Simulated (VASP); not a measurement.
A run of VASP 6.6.1:

The input INCAR:

```
PREC = Accurate ; ENCUT = 500
EDIFF = 1E-7 ; ISMEAR = 1
SIGMA = 0.1 ; LREAL = False
LASPH = True ; NELM = 120
ALGO = Normal ; ISIF = 3
LWAVE = False ; LCHARG = False
GGA = CA ; IBRION = 2
NSW = 80 ; EDIFFG = -0.03
GGA_COMPAT = False ; NELMIN = 4
```

The input KPOINTS:

```
Automatic mesh
0
Gamma
  6 6 6
```

Contents of POSCAR:

```
Sn
1.0
    0.0000000000      3.2333430000      3.2333430000
    3.2333430000      0.0000000000      3.2333430000
    3.2333430000      3.2333430000      0.0000000000
Sn
2
Direct
    0.0000000000      0.0000000000      0.0000000000
    0.2500000000      0.2500000000      0.2500000000
```

Potentials or basis: VASP PAW LDA potentials, release 64 (Sn_d).

Run with:

```sh
$ cat potpaw_LDA.64/Sn_d/POTCAR > POTCAR
$ mpirun -np 1 vasp_std > vasp.out
```

Hardware: 1 thread of Intel Xeon 8481C, on a shared host.

Q: How long does it take, and how much memory?

A: Run time: 18 s on 1 thread of Intel Xeon 8481C, with other jobs on the host, peak memory 0.17 GiB. Counts: scf iterations 19, k points 16, ion steps 2.
